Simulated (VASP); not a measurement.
Here is a VASP 6.6.1 calculation.

The input INCAR:

```
  PREC = Accurate
  ENCUT = 500
  EDIFF = 1E-6
  ISMEAR = 0
  SIGMA = 0.2
  LREAL = False
  LASPH = True
  NELM = 200
  ALGO = Normal
  ISIF = 2
  LWAVE = False
  LCHARG = False
  GGA = PE
  NBANDS = 24
  GGA_COMPAT = False
  LMAXMIX = 6
```

The input KPOINTS:

```
regular mesh
0
Gamma
  4 4 4
```

The input POSCAR:

```
LaB6
1.0
    5.0700222993      0.0000000033      0.0000000000
   -2.5350111525      4.3907681073      0.0000000000
    0.0000000000      0.0000000000      4.6274550124
La B
1 6
Direct
    0.0000000000      0.0000000000      0.0000000000
    0.0000000000      0.3354923773      0.5000000000
    0.6645076227      0.6645076227      0.5000000000
    0.3354923773      0.0000000000      0.5000000000
    0.0000000000      0.6645076227      0.5000000000
    0.3354923773      0.3354923773      0.5000000000
    0.6645076227      0.0000000000      0.5000000000
```

Potentials or basis: VASP PAW PBE potentials, release 64 (La, B).

Command:

```bash
$ cat potpaw_PBE.64/La/POTCAR potpaw_PBE.64/B/POTCAR > POTCAR
$ mpirun -np 1 vasp_std > vasp.out
```

Predict the band gap on the k mesh.

zero (an odd number of electrons rules out a gap without spin polarisation).

Estimate the pressure.

0.2 GPa.

What does it give for the largest force?

0.019 eV/Å.

Forces on the atoms (eV/Å):
```
La   0.000  0.000  0.000
B    0.010 -0.017  0.000
B    0.010  0.017  0.000
B   -0.019  0.000  0.000
B   -0.010  0.017  0.000
B   -0.010 -0.017  0.000
B    0.019  0.000  0.000
```

Caveat: spin-orbit coupling is left out, which moves the levels of the heavy elements; an odd number of electrons without spin polarisation forces a metal; a magnetic or distorted state may lie lower.

Time and hardware: the PBE single point behind this (7 atoms in its input) took 68 s on one MPI rank of Intel Xeon 8481C. The host was shared with other jobs.
